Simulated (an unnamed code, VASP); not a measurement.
One calculation of K, two programs

File INCAR:

```
  PREC = Accurate
  ENCUT = 520
  EDIFF = 1E-6
  ISMEAR = 0
  SIGMA = 0.1
  LREAL = F
  LASPH = T
  NELM = 100
  ALGO = Fast
  ISIF = 2
  LWAVE = F
  LCHARG = F
  GGA = PE
  IVDW = 12
  NBANDS = 26
```

The input KPOINTS:

```
regular mesh
0
Gamma
  12 12 4
```

POSCAR

```
K
1.0
    4.6146036413      0.0000000000      0.0000000000
   -2.3073018206      3.9963639817      0.0000000000
    0.0000000000      0.0000000000     14.5618110385
K
4
Direct
    0.0000000000      0.0000000000      0.0000000000
    0.3333333333      0.6666666667      0.7500000000
    0.0000000000      0.0000000000      0.5000000000
    0.6666666667      0.3333333333      0.2500000000
```

Input for the unnamed code:

```yaml
crystal:
  lattice:
    - [4.6146036413, 0.0, 0.0]
    - [-2.3073018206, 3.9963639817, 0.0]
    - [0.0, 0.0, 14.5618110385]
  atoms:
    - { symbol: K, position: [0.0, 0.0, 0.0] }
    - { symbol: K, position: [0.3333333333, 0.6666666667, 0.75] }
    - { symbol: K, position: [0.0, 0.0, 0.5] }
    - { symbol: K, position: [0.6666666667, 0.3333333333, 0.25] }
basis:
  ecutwfc: 420
kpoints:
  mp_grid: { grid: [12, 12, 4] }
hamiltonian:
  xc: pbe
  dispersion: d3bj
scf:
  occupations: { method: gaussian, width: 0.1 }
output:
  forces: true
  stress: true
  eigenvalues: true
```

Change from the starting cell: strain along c alone, the other axes held, atoms relaxed: -3.0 %.

Alike in both runs: task single point; functional PBE; dispersion D3(BJ); k mesh 12 × 12 × 4; occupations gaussian, width 0.1 eV; no spin polarisation.

```csv
,VASP,unnamed code
version,VASP 6.6.1,unnamed code
potentials or method,"VASP PAW PBE potentials, release 64 (K_sv)","scalar-relativistic, plane waves, PAW"
plane-wave cutoff (eV),520,420
valence electrons in the cell,36,36
```

|  | VASP | unnamed code | unnamed code less VASP |
| --- | --- | --- | --- |
| gap on the k mesh at the Fermi level (eV) | none | none | - |
| pressure (GPa) | 0.1 | 0.1 | +0.01 |
| traceless stress, the component that is largest in VASP (GPa) | 0.12 | 0.12 | 0.000 |

A gap of «none» marks a metal or a gap that the smearing closes.

How long it took:

|  | unnamed code | VASP |
| --- | --- | --- |
| wall time | 14 s | not given |
| run on | 1 thread | 1 core |
| processor | AMD EPYC 7R43 (Zen 3) | AMD EPYC 9R45 (Zen 5) |
| launch command | `dft run input.yaml --threads 1 --pin off --max-ram 2560MiB --backend cpu --events-out ev --progress --plain --runs-dir out` | `mpirun -np 1 vasp_std > vasp.out` |

Each time is that of a single run on a host shared with other jobs, which can slow it. A run may also have computed things that aren't shown. The unnamed code was a development build.
